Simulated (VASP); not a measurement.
# LiNbO3 (R3c) in VASP: single point with PBE

Aim: the single point of LiNbO3 with PBE.

Everything below comes from runs of VASP 6.6.1. Logs are shortened: lines on timing, memory, paths and dates and some standing lists are left out, and cuts for length are marked.

## Step 1: The cell of the first run

The structure is trigonal, space group R3c (No. 161). The conventional cell has a = 5.190 Å, b = 5.190 Å, c = 14.017 Å, α = 90.00°, β = 90.00°, γ = 120.00°. Within 2.8 Å of Li (site symmetry 3) lie 6 O at 2.08 to 2.27 Å. Nb (site symmetry 3) has 6 O at 1.88 to 2.16 Å within 2.5 Å. Within 2.5 Å of O (site symmetry 1) lie 2 Nb at 1.88 to 2.16 Å and 2 Li at 2.08 to 2.27 Å. O (site symmetry 1) has 2 Nb at 1.88 to 2.16 Å and 2 Li at 2.08 to 2.27 Å within 2.5 Å. O (site symmetry 1) has 2 Nb at 1.88 to 2.16 Å and 2 Li at 2.08 to 2.27 Å within 2.5 Å.

## Step 2: Single point, PBE

Contents of INCAR:

```
SYSTEM = LiNbO3
PREC = Accurate ; ENCUT = 520
EDIFF = 1E-6 ; ISMEAR = -1
SIGMA = 0.01 ; LREAL = Auto
LASPH = .TRUE. ; NELM = 100
ALGO = Normal ; ISIF = 2
LWAVE = .FALSE. ; LCHARG = .FALSE.
GGA = PE ; NBANDS = 708
LUSENCCL = .FALSE.
```

Contents of KPOINTS:

```
regular mesh
0
G
  1 1 1
  0 0 0
```

Contents of POSCAR:

```
LiNbO3
1.0
   -7.7848504055     13.4837564317      0.0000000000
  -15.5697008111      0.0000000000      0.0000000000
   -5.1899002704      2.9963903182      9.3444464955
Li Nb O
36 36 108
Direct
    0.0938805708      0.0938805708      0.0775374314
    0.2605472375      0.2605472375      0.3275374314
    0.0938805708      0.0938805708      0.5775374314
    0.2605472375      0.2605472375      0.8275374314
    0.0938805708      0.4272139041      0.0775374314
    0.2605472375      0.5938805708      0.3275374314
[... 172 lines left out ...]
    0.9526908346      0.7403647045      0.6551723500
    0.8701628942      0.9526908346      0.6551723500
```

Potentials or basis: VASP PAW PBE potentials, release 64 (Li_sv, Nb_sv, O).

The run is started by

```sh
$ cat potpaw_PBE.64/Li_sv/POTCAR potpaw_PBE.64/Nb_sv/POTCAR potpaw_PBE.64/O/POTCAR > POTCAR
$ mpirun -np 1 vasp_gam > vasp.out
```

OUTCAR:

```text
SYSTEM = LiNbO3
   PREC = Accurate
   ENCUT = 520
   EDIFF = 1E-6
   ISMEAR = -1
   LREAL = Auto
   LASPH = .TRUE.
   NELM = 100
   ISIF = 2
   GGA = PE

 ion  position               nearest neighbor table
   1  0.094  0.094  0.078- 149 2.08 102 2.08  76 2.08  81 2.27  79 2.27  80 2.27
   2  0.261  0.261  0.328- 109 2.08  87 2.08  74 2.08  89 2.27 112 2.27  78 2.27
   3  0.094  0.094  0.578- 155 2.08 108 2.08  82 2.08  75 2.27  73 2.27  74 2.27
   4  0.261  0.261  0.828- 115 2.08  93 2.08  80 2.08  95 2.27 118 2.27  84 2.27
   5  0.094  0.427  0.078- 161 2.08  78 2.08  88 2.08  93 2.27  92 2.27  91 2.27
   6  0.261  0.594  0.328- 121 2.08  99 2.08  86 2.08 101 2.27 124 2.27  90 2.27
[... 64 lines left out ...]
  71  0.667  0.667  0.999- 177 1.88 140 1.88 163 1.88 137 2.16 160 2.16 126 2.16
  72  0.834  0.834  0.749- 178 1.88 179 1.88 180 1.88 177 2.16 175 2.16 176 2.16
  73  0.037  0.240  0.405-  41 1.88  26 2.08  38 2.16   3 2.27
  74  0.240  0.119  0.405-  49 1.88   2 2.08  38 2.16   3 2.27
  75  0.119  0.037  0.405-  37 1.88  10 2.08  38 2.16   3 2.27
  76  0.074  0.203  0.155-  38 1.88   1 2.08  43 2.16  26 2.27
  77  0.286  0.074  0.155-  38 1.88  13 2.08  51 2.16  10 2.27
  78  0.203  0.286  0.155-  38 1.88   5 2.08  55 2.16   2 2.27
[... 100 lines left out ...]
 179  0.953  0.740  0.655-  72 1.88  11 2.08  45 2.16  32 2.27
 180  0.870  0.953  0.655-  72 1.88  27 2.08  37 2.16  36 2.27

  LATTYP: Found a base centered monoclinic cell.
 ALAT       =    23.9527366849
 B/A-ratio  =     0.6500176166
 C/A-ratio  =     0.4634541597
 COS(beta)  =    -0.3191201948

  Lattice vectors:

 A1 = (  -2.5949501351,  10.4873661135,  -9.3444464955)
 A2 = ( -10.3798005407,  -2.9963903182,  -9.3444464955)
 A3 = (  -5.1899002704,   2.9963903182,   9.3444464955)

Analysis of symmetry for initial positions (statically):
=====================================================================
 Subroutine PRICEL returns following result:

  LATTYP: Found a trigonal (rhomboedric) cell.
 ALAT       =     5.5504977266
 COS(alpha) =     0.5628563532

  Lattice vectors:

 A1 = (  -0.0000000003,  -2.9963903177,   4.6722232477)
 A2 = (   2.5949501346,   1.4981951591,   4.6722232477)
 A3 = (  -2.5949501352,   1.4981951591,   4.6722232477)

  18 primitive cells build up your supercell.

 Routine SETGRP: Setting up the symmetry group for a
 base centered monoclinic supercell.

 Subroutine GETGRP returns: Found  2 space group operations
 (whereof  1 operations were pure point group operations)
 out of a pool of  4 trial point group operations.

The static configuration has the point symmetry C_1 .
 The point group associated with its full space group is C_1h.

Analysis of symmetry for dynamics (positions and initial velocities):
=====================================================================
 Subroutine PRICEL returns following result:

  LATTYP: Found a trigonal (rhomboedric) cell.
 ALAT       =     5.5504977266
 COS(alpha) =     0.5628563532

  Lattice vectors:

 A1 = (  -0.0000000003,  -2.9963903177,   4.6722232477)
 A2 = (   2.5949501346,   1.4981951591,   4.6722232477)
 A3 = (  -2.5949501352,   1.4981951591,   4.6722232477)

  18 primitive cells build up your supercell.

 Routine SETGRP: Setting up the symmetry group for a
 base centered monoclinic supercell.

 Subroutine GETGRP returns: Found  2 space group operations
 (whereof  1 operations were pure point group operations)
 out of a pool of  4 trial point group operations.

The dynamic configuration has the point symmetry C_1 .
 The point group associated with its full space group is C_1h.

 Subroutine INISYM returns: Found  2 space group operations
 (whereof  1 operations are pure point group operations),
 and found    18 'primitive' translations

----------------------------------------------------------------------------------------

                                     Primitive cell

  volume of cell :     108.9864

  direct lattice vectors                    reciprocal lattice vectors
    -0.000000000 -2.996390318  4.672223248     0.000000000 -0.222489928  0.071343623
     2.594950135  1.498195159  4.672223248     0.192681930  0.111244964  0.071343623
    -2.594950135  1.498195159  4.672223248    -0.192681930  0.111244964  0.071343623

  length of vectors
     5.550497727  5.550497727  5.550497727     0.233648627  0.233648627  0.233648627

  position of ions in fractional coordinates (direct lattice)
     0.718358288  0.718358288  0.718358288
     0.218358287  0.218358287  0.218358288
     0.999482012  0.999482012  0.999482012
     0.499482012  0.499482012  0.499482013
     0.889511317  0.278905886  0.641927496
     0.278905886  0.641927496  0.889511318
     0.641927496  0.889511317  0.278905887
     0.778905886  0.389511317  0.141927496
     0.141927496  0.778905886  0.389511318
     0.389511317  0.141927496  0.778905887

  ion indices of the primitive-cell ions
   primitive index   ion index
                 1           1
                 2           2
                 3          39
                 4          38
                 5          79
                 6          80
                 7          81
                 8          76
                 9         149
                10         102

----------------------------------------------------------------------------------------

 KPOINTS: regular mesh

Automatic generation of k-mesh.
 Grid dimensions read from file:
 generate k-points for:    1    1    1

 Generating k-lattice:

  Cartesian coordinates                     Fractional coordinates (reciprocal lattice)
     0.000000000  0.074163309 -0.023781208     1.000000000  0.000000000  0.000000000
    -0.064227310 -0.037081655 -0.023781208    -0.000000000  1.000000000 -0.000000000
     0.000000000  0.000000000  0.107015434     0.000000000  0.000000000  1.000000000

  Length of vectors
     0.077882875  0.077882875  0.107015434

  Shift w.r.t. Gamma in fractional coordinates (k-lattice)
     0.000000000  0.000000000  0.000000000

 Subroutine IBZKPT returns following result:
 ===========================================

 Found      1 irreducible k-points:

 Following reciprocal coordinates:
            Coordinates               Weight
  0.000000  0.000000  0.000000      1.000000
   k-points           NKPTS =      1   k-points in BZ     NKDIM =      1   number of bands    NBANDS=    708
   number of dos      NEDOS =    301   number of ions     NIONS =    180
   total plane-waves  NPLWV = ******
   dimension x,y,z NGX =   120 NGY =  120 NGZ =   84
   dimension x,y,z NGXF=   240 NGYF=  240 NGZF=  168
   ions per type =              36  36 108
   NGX,Y,Z   is equivalent  to a cutoff of  12.81, 12.81, 12.58 a.u.
   NGXF,Y,Z  is equivalent  to a cutoff of  25.63, 25.63, 25.16 a.u.
 SYSTEM =  LiNbO3
   PREC   = accura    normal or accurate (medium, high low for compatibility)
   ISTART =      0    job   : 0-new  1-cont  2-samecut
   ICHARG =      2    charge: 1-file 2-atom 10-const
   ISPIN  =      1    spin polarized calculation?
   LNONCOLLINEAR =      F non collinear calculations
   LSORBIT =      F    spin-orbit coupling
   LASPH  =      T    aspherical Exc in radial PAW
   ENCUT  =  520.0 eV  38.22 Ry    6.18 a.u.  28.95 28.95 20.64*2*pi/ulx,y,z
   NELM   =    100;   NELMIN=  2; NELMDL= -5     # of ELM steps
   EDIFF  = 0.1E-05   stopping-criterion for ELM
   LREAL  =      T    real-space projection
   EDIFFG = 0.1E-04   stopping-criterion for IOM
   NSW    =      0    number of steps for IOM
   IBRION =     -1    ionic relax: 0-MD 1-quasi-New 2-CG
   NFREE  =      0    steps in history (QN), initial steepest desc. (CG)
   ISIF   =      2    stress and relaxation
   ISYM   =      2    0-nonsym 1-usesym 2-fastsym
   POTIM  = 0.5000    time-step for ionic-motion
   TEBEG  =    0.0;   TEEND  =   0.0 temperature during run
   PSTRESS=    0.0 pullay stress
   NELECT =    1224.0000    total number of electrons
   NUPDOWN=      -1.0000    fix difference up-down
   EMIN   =  10.00;   EMAX   =-10.00  energy-range for DOS
   EFERMI =   0.00;   METHOD = LEGACY
   ISMEAR =    -1;   SIGMA  =   0.01  broadening in eV -4-tet -1-fermi 0-gaus
   EFERMI_NEDOS =   21; number of points for ismear=-14 and -15
   IALGO  =     38    algorithm
   IMIX   =      4    mixing-type and parameters
     AMIX     =   0.40;   BMIX     =  1.00
     AMIX_MAG =   1.60;   BMIX_MAG =  1.00
  volume/ion in A,a.u.               =      10.90        73.55
  Fermi-wavevector in a.u.,A,eV,Ry     =   1.398901  2.643540 26.625577  1.956925
  Thomas-Fermi vector in A             =   2.522014
   LORBIT       =      0    0 simple, 1 ext, 2 COOP (PROOUT), +10 PAW based schemes
   GGA     = PE    functional components
   LHFCALC =     F    Hartree Fock is set to
   AEXX    =    0.0000 exact exchange contribution
   IVDW    =     0    specifies the selected vdW correction
   LEPSILON=     F    determine dielectric tensor
   LRPA    =     F    only Hartree local field effects (RPA)
 non-spin polarized calculation
  energy-cutoff  :      520.00
  volume of cell :     1961.75
 maximum number of plane-waves:     26424
 NGX is ok and might be reduce to   120

 number of electron    1223.9999779 magnetization

 Free energy of the ion-electron system (eV)
  ---------------------------------------------------
  ext. energy  EPLUGINS =         0.00000000
  ---------------------------------------------------
  free energy    TOTEN  =     -1440.58545111 eV

  energy without entropy =    -1440.58545111  energy(sigma->0) =    -1440.58545111

 E-fermi :   3.7137     XC(G=0): -10.6663

 val. band max:        3.3197542208   @ k =   0.0000   0.0000   0.0000
 cond. band min:       6.8983185907   @ k =   0.0000   0.0000   0.0000
 fundamental gap:      3.5785643699
 Fermi energy:         3.7136523658

 k-point     1 :       0.0000    0.0000    0.0000
  band No.  band energies     occupation
      1     -50.9148      2.00000
      2     -50.9114      2.00000
      3     -50.9114      2.00000
      4     -50.9114      2.00000
      5     -50.9114      2.00000
      6     -50.9114      2.00000
[... 616 lines left out ...]
    623       7.0667      0.00000
    624       7.0667      0.00000
 [bands above 624 left out]

------------------------ aborting loop because EDIFF is reached ----------------------------------------

  FORCE on cell =-STRESS in cart. coord.  units (eV):
  Direction    XX          YY          ZZ          XY          YZ          ZX
  --------------------------------------------------------------------------------------
  -------------------------------------------------------------------------------------
  Total       -4.1863363     -4.3836399     -2.9644417     -0.1708699      0.2172305     -0.3762541
  in kB       -3.4190067     -3.5801457     -2.4210778     -0.1395505      0.1774135     -0.3072890
  external PRESSURE =      -3.1400768 kB  Pullay stress =       0.0000000 kB

 VOLUME and BASIS-vectors are now :
 -----------------------------------------------------------------------------
  energy-cutoff  :      520.00
  volume of cell :     1961.75
      direct lattice vectors                 reciprocal lattice vectors
    -7.784850406 13.483756432  0.000000000     0.000000000  0.074163309 -0.023781208
   -15.569700811  0.000000000  0.000000000    -0.064227310 -0.037081655 -0.023781208
    -5.189900270  2.996390318  9.344446495     0.000000000  0.000000000  0.107015434

 POSITION                                       TOTAL-FORCE (eV/Angst)
 -----------------------------------------------------------------------------------
     -2.59495      1.49820      0.72454        -0.002993     -0.001189     -0.004298
     -7.78485      4.49459      3.06066        -0.000467      0.003187     -0.004298
     -5.18990      2.99639      5.39677        -0.002993     -0.001189     -0.004298
    -10.37980      5.99278      7.73288        -0.000467      0.003187     -0.004298
     -7.78485      1.49820      0.72454        -0.002993     -0.001189     -0.004298
    -12.97475      4.49459      3.06066        -0.000467      0.003187     -0.004298
[... 172 lines left out ...]
    -22.34409     14.80900      6.12222        -0.002435     -0.004832      0.006361
    -25.00748     13.69622      6.12222         0.000348      0.012464     -0.011383
 -----------------------------------------------------------------------------------
    total drift:                                0.190166     -0.109708      0.183966

  FREE ENERGIE OF THE ION-ELECTRON SYSTEM (eV)
  ---------------------------------------------------
  free  energy   TOTEN  =     -1440.5854511069 eV

  energy  without entropy=    -1440.5854511069  energy(sigma->0) =    -1440.58545111
```

Wall time 6.3 min (1 × NVIDIA H100 80GB with 1 thread of AMD EPYC 7R13 (Zen 3), shared host); peak memory 2.6 GiB.

What came out:

```
Free energy            : -1440.5855 eV
Largest force          : 0.017 eV/Å
Band gap on the k mesh : 3.58 eV
```

Levels at points of the mesh, in eV from the valence-band top:
| k point | band 610 | band 611 | band 612 | band 613 | band 614 | band 615 |
| --- | --- | --- | --- | --- | --- | --- |
| (0.00, 0.00, 0.00) | -0.09 | 0.00 | 0.00 | 3.58 | 3.58 | 3.58 |

Caveat: the k points lie up to 0.67 Å⁻¹ apart; the cutoff is under 1.25 times the usual one of these potentials, so pressure, stress and relaxed cells hold a basis-set (Pulay) error. A k mesh can miss the band edges.
